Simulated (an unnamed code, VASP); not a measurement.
**Two plane-wave programs on NaB2**

```
Na B
1.0
     0.00000    3.13410    3.13410
     3.13410    0.00000    3.13410
     3.13410    3.13410    0.00000
Na B
2 4
Direct
  0.25000 0.25000 0.25000
  0.50000 0.50000 0.50000
  0.30808 0.89731 0.89731
  0.89731 0.30808 0.89731
  0.89731 0.89731 0.30808
  0.89731 0.89731 0.89731
```

Alike in both runs: task relaxation of cell and atoms; functional PBE; k mesh 10 × 10 × 10; occupations gaussian, width 0.1 eV; no spin polarisation.

|  | VASP | unnamed code |
| --- | --- | --- |
| version | VASP 6.6.1 | unnamed code |
| potentials or method | VASP PAW PBE potentials, release 64 (Na_pv, B) | scalar-relativistic, plane waves, PAW |
| plane-wave cutoff (eV) | 600 | 420 |
| valence electrons in the cell | 26 | 30 |

```tsv
	VASP	unnamed code	unnamed code less VASP
gap on the k mesh at the Fermi level, each at its own relaxed structure (eV)	none	none	-
relaxed volume (Å³/atom)	10.24	10.20	-0.043
relaxed length of the cell vector where the two differ most in proportion (Å)	4.429	4.423	-0.0063
```

A gap of «none» marks a metal or a gap that the smearing closes. VASP's potentials hold 26 valence electrons a cell and the unnamed code's 30, so a difference there can come from the potentials and not from the codes.

How long it took:

- unnamed code: 22 s of wall time on 1 thread of an Arm Neoverse V2, started by `dft run input.yaml --threads 1 --pin off --max-ram 2560MiB --backend cpu --events-out ev --progress --plain --runs-dir out`.

Each time is that of a single run on a shared host, so it is rough. The unnamed code's time covers its whole relaxation, of 4 steps. The unnamed code was a development build. These times show the scale of the cost.
